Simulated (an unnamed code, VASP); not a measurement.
# Te6Mo3H: VASP beside the unnamed code

Contents of INCAR:

```
SYSTEM = Te6Mo3H
  ALGO = Normal
  EDIFF = 1E-6
  ENCUT = 400
  GGA = PS
  GGA_COMPAT = .False.
  ISIF = 2
  ISMEAR = 0
  IVDW = 12
  LASPH = .True.
  LCHARG = .False.
  LREAL = .False.
  LWAVE = .False.
  NBANDS = 50
  NELM = 120
  PREC = Accurate
  SIGMA = 0.05
```

KPOINTS

```
k-points
0
Gamma
  9 9 2
  0 0 0
```

POSCAR

```
Te6Mo3H
1.0
    3.4334348991      0.0000000000      0.0000000000
   -1.7167174496      2.9734418449      0.0000000000
    0.0000000000      0.0000000000     20.7704276327
Te Mo H
6 3 1
Direct
    0.0000000000      0.0000000000      0.9125759158
    0.3333333333      0.6666666667      0.5917813750
    0.3333333333      0.6666666667      0.2333059430
    0.3333333333      0.6666666667      0.7666940570
    0.3333333333      0.6666666667      0.4082186250
    0.0000000000      0.0000000000      0.0874240842
    0.0000000000      0.0000000000      0.6791506171
    0.0000000000      0.0000000000      0.3208493829
    0.3333333333      0.6666666667      0.0000000000
   -0.0523098515     -0.4011549258      0.5023436355
```

Input for the unnamed code:

```yaml
crystal:
  lattice:
    - [3.4334348991, 0.0, 0.0]
    - [-1.7167174496, 2.9734418449, 0.0]
    - [0.0, 0.0, 20.7704276327]
  atoms:
    - { symbol: Te, position: [0.0, 0.0, 0.9125759158] }
    - { symbol: Te, position: [0.3333333333, 0.6666666667, 0.591781375] }
    - { symbol: Te, position: [0.3333333333, 0.6666666667, 0.233305943] }
    - { symbol: Te, position: [0.3333333333, 0.6666666667, 0.766694057] }
    - { symbol: Te, position: [0.3333333333, 0.6666666667, 0.408218625] }
    - { symbol: Te, position: [0.0, 0.0, 0.0874240842] }
    - { symbol: Mo, position: [0.0, 0.0, 0.6791506171] }
    - { symbol: Mo, position: [0.0, 0.0, 0.3208493829] }
    - { symbol: Mo, position: [0.3333333333, 0.6666666667, 0.0] }
    - { symbol: H, position: [-0.0523098515, -0.4011549258, 0.5023436355] }
basis:
  ecutwfc: 420
kpoints:
  mp_grid: { grid: [9, 9, 2] }
hamiltonian:
  xc: pbesol
  pseudopotentials: { kind: paw, paw: { folder: soft_1 } }
  dispersion: d3bj
scf:
  occupations: { method: gaussian, width: 0.05 }
output:
  forces: true
  stress: true
  eigenvalues: true
  write_density: true
  write_potential: true
  elf: true
  volumetric_format: npy
```

Alike in both runs: task single point; functional PBEsol; dispersion D3(BJ); k mesh 9 × 9 × 2; occupations gaussian, width 0.05 eV; no spin polarisation.

|  | VASP | unnamed code |
| --- | --- | --- |
| version | VASP 6.6.1 | unnamed code |
| potentials or method | VASP PAW PBE potentials, release 64 (Te, Mo_sv, H) | scalar-relativistic, plane waves, PAW |
| plane-wave cutoff (eV) | 400 | 420 |
| valence electrons in the cell | 79 | 139 |

```tsv
	VASP	unnamed code	unnamed code less VASP
gap on the k mesh at the Fermi level (eV)	none	none	-
pressure (GPa)	-0.6	-0.5	+0.08
traceless stress, the component that is largest in VASP (GPa)	0.43	0.43	-0.001
rms of the force components (eV/Å)	0.111	0.105	-0.0063
```

VASP's potentials were made for PBE, not for PBEsol, and the unnamed code warns of the same on its side. Atom by atom the forces differ by 0.014 eV/Å (rms over components). A gap of «none» marks a metal or a gap that the smearing closes. VASP's potentials hold 79 valence electrons a cell and the unnamed code's 139, so a difference there can come from the potentials and not from the codes.

Spin-orbit coupling is off throughout.

Cost of the runs:

- unnamed code: 66 s of wall time on 4 threads of an Arm Neoverse V2, started by `dft run input.yaml --threads 4 --pin off --max-ram 8192MiB --backend cpu --events-out ev --progress --plain --runs-dir out`.

Each time is that of a single run on a shared host, so it is rough. A time includes anything else that the run computed. The unnamed code was a development build. These times show the scale of the cost.
